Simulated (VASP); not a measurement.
# Al2GaN3 (P31m) in VASP: a series of runs, part 2 of 2

VASP 6.6.1. The steps go on from the part before.

### Step 4. Relaxation of cell and atoms, PBE

This run uses another cell than the first one, of 13.44 Å³/atom.

The input, INCAR:

```
SYSTEM = Al2GaN3
PREC = Accurate ; ENCUT = 600
EDIFF = 1E-6 ; ISMEAR = 0
SIGMA = 0.1 ; LREAL = .FALSE.
LASPH = .TRUE. ; NELM = 60
ALGO = Normal ; ISIF = 3
LWAVE = .FALSE. ; LCHARG = .FALSE.
GGA = PE ; IBRION = 2
NSW = 90 ; EDIFFG = -0.04
```

The input, KPOINTS:

```
Automatic mesh
0
G
  3 3 4
  0 0 0
```

The input, POSCAR:

```
Al2GaN3
1.0
    5.8340092000      0.0000000000      0.0000000000
   -2.9170046000      5.0524001700      0.0000000000
    0.0000000000      0.0000000000      5.4718453500
Al Ga N
4 2 6
Direct
    0.6666666700      0.0000000000      0.0000000000
    0.3333333300      0.3333333300      0.0000000000
    0.0000000000      0.6666666700      0.0000000000
    0.0000000000      0.0000000000      0.5000000000
    0.6666666700      0.3333333300      0.5000000000
    0.3333333300      0.6666666700      0.5000000000
    0.6666666700      0.0000000000      0.3750000000
    0.3333333300      0.3333333300      0.3750000000
    0.0000000000      0.6666666700      0.3750000000
    0.0000000000      0.0000000000      0.8750000000
    0.6666666700      0.3333333300      0.8750000000
    0.3333333300      0.6666666700      0.8750000000
```

Potentials or basis: VASP PAW PBE potentials, release 64 (Al, Ga_d, N).

Run with:

```sh
$ cat potpaw_PBE.64/Al/POTCAR potpaw_PBE.64/Ga_d/POTCAR potpaw_PBE.64/N/POTCAR > POTCAR
$ mpirun -np 1 vasp_std > vasp.out
```

OUTCAR:

```text
SYSTEM = Al2GaN3
   PREC = Accurate
   ENCUT = 600
   EDIFF = 1E-6
   ISMEAR = 0
   LREAL = .FALSE.
   LASPH = .TRUE.
   NELM = 60
   ISIF = 3
   GGA = PE
   IBRION = 2
   NSW = 90
   EDIFFG = -0.04

 ion  position               nearest neighbor table
   1  0.667  0.000  0.000-   7 2.05  11 2.06  10 2.06  12 2.06   4 3.36   4 3.36
   2  0.333  0.333  0.000-   8 2.05  10 2.06  12 2.06  11 2.06   4 3.36   4 3.36
   3  0.000  0.667  0.000-   9 2.05  10 2.06  12 2.06  11 2.06   4 3.36   4 3.36
   4  0.000  0.000  0.500-  10 2.05   9 2.06   8 2.06   7 2.06   2 3.36   3 3.36   2 3.36   3 3.36
                             1 3.36   1 3.36
   5  0.667  0.333  0.500-  11 2.05   7 2.06   9 2.06   8 2.06
   6  0.333  0.667  0.500-  12 2.05   9 2.06   7 2.06   8 2.06
   7  0.667  0.000  0.375-   1 2.05   5 2.06   4 2.06   6 2.06
   8  0.333  0.333  0.375-   2 2.05   4 2.06   6 2.06   5 2.06
   9  0.000  0.667  0.375-   3 2.05   4 2.06   6 2.06   5 2.06
  10  0.000  0.000  0.875-   4 2.05   3 2.06   2 2.06   1 2.06
  11  0.667  0.333  0.875-   5 2.05   1 2.06   3 2.06   2 2.06
  12  0.333  0.667  0.875-   6 2.05   3 2.06   1 2.06   2 2.06

  LATTYP: Found a hexagonal cell.
 ALAT       =     5.8340092000
 C/A-ratio  =     0.9379219611

  Lattice vectors:

 A1 = (   5.8340092000,   0.0000000000,   0.0000000000)
[... 173 lines left out ...]

--------------------------------------- Ionic step        1  -------------------------------------------

 number of electron      67.9999998 magnetization

 Free energy of the ion-electron system (eV)
  ---------------------------------------------------
  ext. energy  EPLUGINS =         0.00000000
  ---------------------------------------------------
  free energy    TOTEN  =       -81.02890987 eV

  energy without entropy =      -81.02890987  energy(sigma->0) =      -81.02890987

------------------------ aborting loop because EDIFF is reached ----------------------------------------

  FORCE on cell =-STRESS in cart. coord.  units (eV):
  Direction    XX          YY          ZZ          XY          YZ          ZX
  --------------------------------------------------------------------------------------
  -------------------------------------------------------------------------------------
  Total      -24.7824470    -24.7824469    -24.9183480      0.0000000      0.0000000      0.0000000
  in kB     -246.1818905   -246.1818902   -247.5318938      0.0000000      0.0000000      0.0000000
  external PRESSURE =    -246.6318915 kB  Pullay stress =       0.0000000 kB
[... 355 lines left out ...]
--------------------------------------- Ionic step        9  -------------------------------------------

 number of electron      68.0000001 magnetization

 Free energy of the ion-electron system (eV)
  ---------------------------------------------------
  ext. energy  EPLUGINS =         0.00000000
  ---------------------------------------------------
  free energy    TOTEN  =       -83.86537943 eV

  energy without entropy =      -83.86537943  energy(sigma->0) =      -83.86537943

 E-fermi :   6.0402     XC(G=0): -11.0854

 val. band max:        5.5817027233   @ k =   0.0000   0.0000   0.0000
 cond. band min:       8.8021861449   @ k =   0.0000   0.0000   0.0000
 fundamental gap:      3.2204834215
 Fermi energy:         6.0402013505

 k-point     1 :       0.0000    0.0000    0.0000
  band No.  band energies     occupation
      1      -9.6713      2.00000
      2      -8.4234      2.00000
      3      -8.4234      2.00000
      4      -8.3852      2.00000
      5      -7.9806      2.00000
      6      -7.3348      2.00000
[... 468 lines left out ...]
  FREE ENERGIE OF THE ION-ELECTRON SYSTEM (eV)
  ---------------------------------------------------
  free  energy   TOTEN  =       -83.8653794309 eV

  energy  without entropy=      -83.8653794309  energy(sigma->0) =      -83.86537943

 reached required accuracy - stopping structural energy minimisation
```

OSZICAR:

```text
N       E                     dE             d eps       ncg     rms          rms(c)
DAV:   1     0.677779016685E+03    0.67778E+03   -0.32727E+04   909   0.227E+03
DAV:   2     0.392120359783E+02   -0.63857E+03   -0.61413E+03   972   0.625E+02
DAV:   3    -0.836144839396E+02   -0.12283E+03   -0.12013E+03   967   0.191E+02
[... 87 lines left out ...]
DAV:   2    -0.838655801754E+02    0.34283E-03   -0.88538E-03  1174   0.131E+00    0.990E-02
DAV:   3    -0.838654047706E+02    0.17540E-03   -0.10553E-03  1463   0.347E-01    0.341E-02
DAV:   4    -0.838653877275E+02    0.17043E-04   -0.20775E-04  1122   0.101E-01    0.198E-02
DAV:   5    -0.838653799183E+02    0.78092E-05   -0.19868E-05  1360   0.389E-02    0.752E-03
DAV:   6    -0.838653794309E+02    0.48742E-06   -0.62645E-06   817   0.166E-02
   9 F= -.83865379E+02 E0= -.83865379E+02  d E =-.533991E-03
```

Run time: 7 min. Hardware: 1 thread of Intel Xeon 6975P-C (Granite Rapids), shared host; peak memory 0.37 GiB.

Results:

```
Free energy                           : -83.8654 eV
Relaxed volume                        : 10.99 Å³/atom
Relaxed cell                          : a = 5.464 Å, b = 5.464 Å, c = 5.102 Å, α = 90.00°, β = 90.00°, γ = 120.00°
Space group after relaxing (to 0.1 Å) : P31m (No. 157)
Energy gained by relaxing             : 236.4 meV/atom
Ionic steps                           : 9
Pressure after relaxing               : 0.1 GPa
Largest force after relaxing          : 0.020 eV/Å
Band gap on the k mesh                : 3.22 eV
```

Forces on the atoms (eV/Å):
```
Al  -0.008  0.000 -0.003
Al   0.004  0.007 -0.003
Al   0.004 -0.007 -0.003
Al   0.000  0.000 -0.020
Ga   0.000  0.000  0.004
Ga   0.000  0.000  0.004
N    0.004  0.000 -0.006
N   -0.002 -0.003 -0.006
N   -0.002  0.003 -0.006
N    0.000  0.000  0.011
N    0.000  0.000  0.013
N    0.000  0.000  0.013
```

Step by step:
| step | energy change (eV) | largest force (eV/Å) | pressure (GPa) | volume (Å³) |
| --- | --- | --- | --- | --- |
| 1 | 0.0000 | 0.8980 | -24.66 | 161.29 |
| 2 | -1.6995 | 0.4646 | 27.42 | 117.65 |
| 3 | -2.7751 | 0.7170 | 0.11 | 131.94 |
| 4 | -2.7750 | 0.7095 | 0.93 | 131.39 |
| 5 | -2.8315 | 0.1933 | 0.69 | 131.50 |
| 6 | -2.8316 | 0.2021 | 0.67 | 131.51 |
| 7 | -2.8357 | 0.0564 | -0.55 | 132.33 |
| 8 | -2.8359 | 0.0478 | -0.27 | 132.16 |
| 9 | -2.8365 | 0.0198 | 0.08 | 131.93 |

Final structure:
```xyz
12
Lattice="5.4644 0.0000 0.0000 -2.7322 4.7323 0.0000 0.0000 0.0000 5.1019" Properties=species:S:1:pos:R:3 pbc="T T T"
Al    3.6551    0.0000    5.0882
Al    0.9046    1.5668    5.0882
Al    3.6368    3.1654    5.0882
Al    0.0000    0.0000    2.5456
Ga    2.7322    1.5774    2.5431
Ga    0.0000    3.1549    2.5431
N     3.6924    0.0000    1.8951
N     0.8860    1.5345    1.8951
N    -1.8462    3.1977    1.8951
N     0.0000    0.0000    4.4575
N     2.7322    1.5774    4.5257
N     0.0000    3.1549    4.5257
```

Levels at points of the mesh, in eV from the valence-band top:
| k point | band 30 | band 31 | band 32 | band 33 | band 34 | band 35 | band 36 | band 37 | band 38 | band 39 |
| --- | --- | --- | --- | --- | --- | --- | --- | --- | --- | --- |
| (0.00, 0.00, 0.00) | -0.87 | -0.87 | 0.00 | 0.00 | 0.00 | 3.22 | 5.12 | 5.12 | 5.73 | 8.12 |
| (0.00, 0.00, 0.50) | -0.77 | -0.67 | -0.67 | -0.21 | -0.21 | 5.18 | 5.85 | 6.74 | 7.13 | 7.13 |

Caveat: the volume moved by over 15 % at a fixed basis, so the end points are rough.

### Step 5. The runs side by side

```csv
task,cell,k mesh,cutoff (eV),smearing,gap on the mesh (eV),pressure (GPa),largest force (eV/Å)
single point,"a = 5.469, b = 5.469, c = 5.103 Å, angles 90.0, 90.0, 120.0°, 12 atoms, atomic positions A",6 × 6 × 4,520,gaussian 0.1 eV,3.21,-0.1,0.02
single point,"a = 5.469, b = 5.469, c = 5.103 Å, angles 90.0, 90.0, 120.0°, 12 atoms, atomic positions A",6 × 6 × 6,520,gaussian 0.02 eV,3.21,-0.1,0.02
relaxation of cell and atoms,"relaxed from a = 5.834, b = 5.834, c = 5.472 Å, angles 90.0, 90.0, 120.0°, 12 atoms, atomic positions B",3 × 3 × 4,600,gaussian 0.1 eV,3.22,0.1,0.02
```

Alike in all rows: level PBE; potentials or basis VASP PAW PBE potentials, release 64 (Al, Ga_d, N); no spin polarisation.

Caveats: the volume moved by over 15 % at a fixed basis, so the end points are rough (at least some runs).

Absolute energies hang on the potentials; compare differences alone.
